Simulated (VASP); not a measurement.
# BO2 (P4_2/mnm) in VASP: single point with PBEsol

Aim: the single point of BO2 with PBEsol.

Program: VASP 6.6.1. These are calculated values, not measurements. Logs are shortened: lines on timing, memory, paths and dates and some standing lists are left out, and cuts for length are marked.

## Step 1: The cell of the first run

It takes space group P4_2/mnm (No. 136, tetragonal). Conventional cell: a = 4.263 Å, b = 4.263 Å, c = 2.474 Å, α = 90.00°, β = 90.00°, γ = 90.00°. Within 2.6 Å of O (site symmetry m2m) lie 3 B at 1.72 to 1.82 Å and 11 O at 2.39 to 2.50 Å. Within 2.3 Å of B (site symmetry mmm) lie 6 O at 1.72 to 1.82 Å.

## Step 2: Single point, PBEsol

Input file INCAR:

```
ALGO = Normal ; EDIFF = 1E-6
ENCUT = 600 ; GGA = PS
GGA_COMPAT = False ; ISIF = 2
ISMEAR = 0 ; LASPH = True
LCHARG = False ; LREAL = False
LWAVE = False ; NBANDS = 24
NELM = 120 ; PREC = Accurate
SIGMA = 0.0207
```

Input file KPOINTS:

```
k-points
0
Gamma
  4 4 7
```

Input file POSCAR:

```
BO2
1.0
    4.2627970000      0.0000000000      0.0000000000
    0.0000000000      4.2627970000      0.0000000000
    0.0000000000      0.0000000000      2.4743270000
O B
4 2
Direct
    0.3018000000      0.3018000000      0.0000000000
    0.1982000000      0.8018000000      0.5000000000
    0.6982000000      0.6982000000      0.0000000000
    0.8018000000      0.1982000000      0.5000000000
    0.0000000000      0.0000000000      0.0000000000
    0.5000000000      0.5000000000      0.5000000000
```

Potentials or basis: VASP PAW PBE potentials, release 64 (O, B).

Command:

```sh
$ cat potpaw_PBE.64/O/POTCAR potpaw_PBE.64/B/POTCAR > POTCAR
$ mpirun -np 1 vasp_std > vasp.out
```

OUTCAR:

```text
EDIFF = 1E-6
   ENCUT = 600
   GGA = PS
   ISIF = 2
   ISMEAR = 0
   LASPH = True
   LREAL = False
   NELM = 120
   PREC = Accurate

 ion  position               nearest neighbor table
   1  0.302  0.302  0.000-   6 1.72   6 1.72   5 1.82
   2  0.198  0.802  0.500-   5 1.72   5 1.72   6 1.82
   3  0.698  0.698  0.000-   6 1.72   6 1.72   5 1.82
   4  0.802  0.198  0.500-   5 1.72   5 1.72   6 1.82
   5  0.000  0.000  0.000-   2 1.72   4 1.72   2 1.72   4 1.72   3 1.82   1 1.82
   6  0.500  0.500  0.500-   1 1.72   3 1.72   1 1.72   3 1.72   2 1.82   4 1.82

  LATTYP: Found a simple tetragonal cell.
 ALAT       =     4.2627970000
 C/A-ratio  =     0.5804468287

  Lattice vectors:

 A1 = (   4.2627970000,   0.0000000000,   0.0000000000)
 A2 = (   0.0000000000,   4.2627970000,   0.0000000000)
 A3 = (   0.0000000000,   0.0000000000,   2.4743270000)

Analysis of symmetry for initial positions (statically):
=====================================================================
 Subroutine PRICEL returns:
 Original cell was already a primitive cell.

 Routine SETGRP: Setting up the symmetry group for a
 simple tetragonal supercell.

 Subroutine GETGRP returns: Found 16 space group operations
 (whereof  8 operations were pure point group operations)
 out of a pool of 16 trial point group operations.

The static configuration has the point symmetry D_2h.
 The point group associated with its full space group is D_4h.

Analysis of symmetry for dynamics (positions and initial velocities):
=====================================================================
 Subroutine PRICEL returns:
 Original cell was already a primitive cell.

 Routine SETGRP: Setting up the symmetry group for a
 simple tetragonal supercell.

 Subroutine GETGRP returns: Found 16 space group operations
 (whereof  8 operations were pure point group operations)
 out of a pool of 16 trial point group operations.

The dynamic configuration has the point symmetry D_2h.
 The point group associated with its full space group is D_4h.

 Subroutine INISYM returns: Found 16 space group operations
 (whereof  8 operations are pure point group operations),
 and found     1 'primitive' translations

----------------------------------------------------------------------------------------

                                     Primitive cell

  volume of cell :      44.9621

  direct lattice vectors                    reciprocal lattice vectors
     4.262797000  0.000000000  0.000000000     0.234587760  0.000000000  0.000000000
     0.000000000  4.262797000  0.000000000     0.000000000  0.234587760  0.000000000
     0.000000000  0.000000000  2.474327000     0.000000000  0.000000000  0.404150300

  length of vectors
     4.262797000  4.262797000  2.474327000     0.234587760  0.234587760  0.404150300

  position of ions in fractional coordinates (direct lattice)
     0.301800000  0.301800000  0.000000000
     0.198200000  0.801800000  0.500000000
     0.698200000  0.698200000  0.000000000
     0.801800000  0.198200000  0.500000000
     0.000000000  0.000000000  0.000000000
     0.500000000  0.500000000  0.500000000

  ion indices of the primitive-cell ions
   primitive index   ion index
                 1           1
                 2           2
                 3           3
                 4           4
                 5           5
                 6           6

----------------------------------------------------------------------------------------

 KPOINTS: k-points

Automatic generation of k-mesh.
 Grid dimensions read from file:
 generate k-points for:    4    4    7

 Generating k-lattice:

  Cartesian coordinates                     Fractional coordinates (reciprocal lattice)
     0.058646940  0.000000000  0.000000000     0.250000000  0.000000000  0.000000000
     0.000000000  0.058646940  0.000000000     0.000000000  0.250000000  0.000000000
     0.000000000  0.000000000  0.057735757     0.000000000  0.000000000  0.142857143

  Length of vectors
     0.058646940  0.058646940  0.057735757

  Shift w.r.t. Gamma in fractional coordinates (k-lattice)
     0.000000000  0.000000000  0.000000000

 Subroutine IBZKPT returns following result:
 ===========================================

 Found     24 irreducible k-points:

 Following reciprocal coordinates:
            Coordinates               Weight
  0.000000  0.000000  0.000000      1.000000
  0.250000  0.000000  0.000000      4.000000
  0.500000  0.000000  0.000000      2.000000
  0.250000  0.250000  0.000000      4.000000
  0.500000  0.250000  0.000000      4.000000
  0.500000  0.500000  0.000000      1.000000
[... 16 lines left out ...]
  0.500000  0.250000  0.428571      8.000000
  0.500000  0.500000  0.428571      2.000000
   k-points           NKPTS =     24   k-points in BZ     NKDIM =     24   number of bands    NBANDS=     24
   number of dos      NEDOS =    301   number of ions     NIONS =      6
   total plane-waves  NPLWV =  25920
   dimension x,y,z NGX =    36 NGY =   36 NGZ =   20
   dimension x,y,z NGXF=    72 NGYF=   72 NGZF=   40
   ions per type =               4   2
   NGX,Y,Z   is equivalent  to a cutoff of  14.04, 14.04, 13.44 a.u.
   NGXF,Y,Z  is equivalent  to a cutoff of  28.08, 28.08, 26.88 a.u.
 SYSTEM =  unknown system
   PREC   = accura    normal or accurate (medium, high low for compatibility)
   ISTART =      0    job   : 0-new  1-cont  2-samecut
   ICHARG =      2    charge: 1-file 2-atom 10-const
   ISPIN  =      1    spin polarized calculation?
   LNONCOLLINEAR =      F non collinear calculations
   LSORBIT =      F    spin-orbit coupling
   LASPH  =      T    aspherical Exc in radial PAW
   ENCUT  =  600.0 eV  44.10 Ry    6.64 a.u.   8.51  8.51  4.94*2*pi/ulx,y,z
   NELM   =    120;   NELMIN=  2; NELMDL= -5     # of ELM steps
   EDIFF  = 0.1E-05   stopping-criterion for ELM
   LREAL  =      F    real-space projection
   EDIFFG = 0.1E-04   stopping-criterion for IOM
   NSW    =      0    number of steps for IOM
   IBRION =     -1    ionic relax: 0-MD 1-quasi-New 2-CG
   NFREE  =      0    steps in history (QN), initial steepest desc. (CG)
   ISIF   =      2    stress and relaxation
   ISYM   =      2    0-nonsym 1-usesym 2-fastsym
   POTIM  = 0.5000    time-step for ionic-motion
   TEBEG  =    0.0;   TEEND  =   0.0 temperature during run
   PSTRESS=    0.0 pullay stress
   NELECT =      30.0000    total number of electrons
   NUPDOWN=      -1.0000    fix difference up-down
   EMIN   =  10.00;   EMAX   =-10.00  energy-range for DOS
   EFERMI =   0.00;   METHOD = LEGACY
   ISMEAR =     0;   SIGMA  =   0.02  broadening in eV -4-tet -1-fermi 0-gaus
   EFERMI_NEDOS =   21; number of points for ismear=-14 and -15
   IALGO  =     38    algorithm
   IMIX   =      4    mixing-type and parameters
     AMIX     =   0.40;   BMIX     =  1.00
     AMIX_MAG =   1.60;   BMIX_MAG =  1.00
  volume/ion in A,a.u.               =       7.49        50.57
  Fermi-wavevector in a.u.,A,eV,Ry     =   1.430539  2.703327 27.843542  2.046443
  Thomas-Fermi vector in A             =   2.550373
   LORBIT       =      0    0 simple, 1 ext, 2 COOP (PROOUT), +10 PAW based schemes
   GGA     = PS    functional components
   LHFCALC =     F    Hartree Fock is set to
   AEXX    =    0.0000 exact exchange contribution
   IVDW    =     0    specifies the selected vdW correction
   LEPSILON=     F    determine dielectric tensor
   LRPA    =     F    only Hartree local field effects (RPA)
 non-spin polarized calculation
 Gauss-broadening in eV      SIGMA  =   0.02
  energy-cutoff  :      600.00
  volume of cell :       44.96
 maximum number of plane-waves:      1526
 NGX is ok and might be reduce to    36

 number of electron      29.9999992 magnetization

 Free energy of the ion-electron system (eV)
  ---------------------------------------------------
  ext. energy  EPLUGINS =         0.00000000
  ---------------------------------------------------
  free energy    TOTEN  =       -39.36537961 eV

  energy without entropy =      -39.36274660  energy(sigma->0) =      -39.36406311

 E-fermi :   2.8800     XC(G=0): -12.0233

 val. band max:        2.8757526892   @ k =   0.5000   0.2500   0.2857
 cond. band min:       3.0159651608   @ k =   0.5000   0.0000   0.0000
 fundamental gap:      0.1402124716
 Fermi energy:         2.8799559403

 k-point     1 :       0.0000    0.0000    0.0000
  band No.  band energies     occupation
      1     -17.6602      2.00000
      2     -14.5960      2.00000
      3     -14.5960      2.00000
      4     -13.8244      2.00000
      5      -6.1380      2.00000
      6      -2.5050      2.00000
[... 16 lines left out ...]
     23      14.6027      0.00000
     24      15.9044      0.00000

 k-point     2 :       0.2500    0.0000    0.0000
  band No.  band energies     occupation
      1     -17.3669      2.00000
      2     -15.3984      2.00000
      3     -14.4093      2.00000
      4     -13.6738      2.00000
      5      -5.8234      2.00000
      6      -3.4225      2.00000
[... 16 lines left out ...]
     23      14.3272      0.00000
     24      15.3198      0.00000

 k-point     3 :       0.5000    0.0000    0.0000
  band No.  band energies     occupation
      1     -16.5427      2.00000
      2     -16.5427      2.00000
      3     -13.9697      2.00000
      4     -13.9697      2.00000
      5      -4.8377      2.00000
      6      -4.8377      2.00000
[... 16 lines left out ...]
     23      14.1901      0.00000
     24      14.1901      0.00000

 k-point     4 :       0.2500    0.2500    0.0000
  band No.  band energies     occupation
      1     -17.0858      2.00000
      2     -15.4633      2.00000
      3     -14.7557      2.00000
      4     -13.8201      2.00000
      5      -5.3328      2.00000
      6      -2.8388      2.00000
[... 16 lines left out ...]
     23      14.0981      0.00000
     24      15.0294      0.00000

 k-point     5 :       0.5000    0.2500    0.0000
  band No.  band energies     occupation
      1     -16.3165      2.00000
      2     -16.3165      2.00000
      3     -14.3794      2.00000
      4     -14.3794      2.00000
      5      -4.0973      2.00000
      6      -4.0973      2.00000
[... 16 lines left out ...]
     23      14.2847      0.00000
     24      14.2847      0.00000

 k-point     6 :       0.5000    0.5000    0.0000
  band No.  band energies     occupation
      1     -15.9577      2.00000
      2     -15.9577      2.00000
      3     -14.9073      2.00000
      4     -14.9073      2.00000
      5      -2.7880      2.00000
      6      -2.7880      2.00000
[... 16 lines left out ...]
     23      14.3791      0.00000
     24      14.3791      0.00000
[... 379 lines left out ...]
 k-point    21 :       0.5000    0.0000    0.4286
  band No.  band energies     occupation
      1     -14.7659      2.00000
      2     -14.7659      2.00000
      3     -13.3599      2.00000
      4     -13.3599      2.00000
      5      -4.3099      2.00000
      6      -4.3099      2.00000
[... 16 lines left out ...]
     23      16.9716      0.00000
     24      16.9716      0.00000

 k-point    22 :       0.2500    0.2500    0.4286
  band No.  band energies     occupation
      1     -15.0393      2.00000
      2     -14.4346      2.00000
      3     -13.3899      2.00000
      4     -13.3619      2.00000
      5      -5.2477      2.00000
      6      -4.3537      2.00000
[... 16 lines left out ...]
     23      16.3091      0.00000
     24      16.8281      0.00000

 k-point    23 :       0.5000    0.2500    0.4286
  band No.  band energies     occupation
      1     -14.6869      2.00000
      2     -14.6869      2.00000
      3     -13.4178      2.00000
      4     -13.4178      2.00000
      5      -5.1511      2.00000
      6      -5.1511      2.00000
[... 16 lines left out ...]
     23      16.6866      0.00000
     24      16.6866      0.00000

 k-point    24 :       0.5000    0.5000    0.4286
  band No.  band energies     occupation
      1     -14.5972      2.00000
      2     -14.5972      2.00000
      3     -13.4871      2.00000
      4     -13.4871      2.00000
      5      -5.5609      2.00000
      6      -5.5609      2.00000
[... 16 lines left out ...]
     23      16.4174      0.00000
     24      16.4174      0.00000

------------------------ aborting loop because EDIFF is reached ----------------------------------------

  FORCE on cell =-STRESS in cart. coord.  units (eV):
  Direction    XX          YY          ZZ          XY          YZ          ZX
  --------------------------------------------------------------------------------------
  -------------------------------------------------------------------------------------
  Total      -12.4913844    -12.4913844     -7.5328328     -0.0000000      0.0000000      0.0000000
  in kB     -445.1175916   -445.1175916   -268.4247211     -0.0000000      0.0000000      0.0000000
  external PRESSURE =    -386.2199681 kB  Pullay stress =       0.0000000 kB

 VOLUME and BASIS-vectors are now :
 -----------------------------------------------------------------------------
  energy-cutoff  :      600.00
  volume of cell :       44.96
      direct lattice vectors                 reciprocal lattice vectors
     4.262797000  0.000000000  0.000000000     0.234587760  0.000000000  0.000000000
     0.000000000  4.262797000  0.000000000     0.000000000  0.234587760  0.000000000
     0.000000000  0.000000000  2.474327000     0.000000000  0.000000000  0.404150300

 POSITION                                       TOTAL-FORCE (eV/Angst)
 -----------------------------------------------------------------------------------
      1.28651      1.28651      0.00000         1.449464      1.449464     -0.000000
      0.84489      3.41791      1.23716        -1.449464      1.449464     -0.000000
      2.97628      2.97628      0.00000        -1.449464     -1.449464      0.000000
      3.41791      0.84489      1.23716         1.449464     -1.449464      0.000000
      0.00000      0.00000      0.00000         0.000000      0.000000      0.000000
      2.13140      2.13140      1.23716         0.000000      0.000000      0.000000
 -----------------------------------------------------------------------------------
    total drift:                                0.000000     -0.000000     -0.000000

  FREE ENERGIE OF THE ION-ELECTRON SYSTEM (eV)
  ---------------------------------------------------
  free  energy   TOTEN  =       -39.3653796147 eV

  energy  without entropy=      -39.3627465995  energy(sigma->0) =      -39.36406311
```

Wall time 16 s (1 thread of Intel Xeon 8481C, shared host); peak memory 0.17 GiB.

Results:

- Free energy: -39.3654 eV
- Pressure: -38.6 GPa
- Largest force: 2.050 eV/Å
- Band gap on the k mesh: zero (bands 15 and 16 overlap by 1.12 eV)

Forces in eV/Å, atoms in the order of the input:
```
O    1.449  1.449  0.000
O   -1.449  1.449  0.000
O   -1.449 -1.449  0.000
O    1.449 -1.449  0.000
B    0.000  0.000  0.000
B    0.000  0.000  0.000
```

Stress tensor (GPa, compression positive):
```
-44.51   0.00   0.00
  0.00 -44.51   0.00
  0.00   0.00 -26.84
```

Caveat: the k points lie up to 0.37 Å⁻¹ apart, too coarse for converged energies and pressures of a metal; the PAW data sets were made with another functional, which shifts forces and pressure a little.

The gap in the log of VASP goes by the Fermi energy; the results here count the filled bands.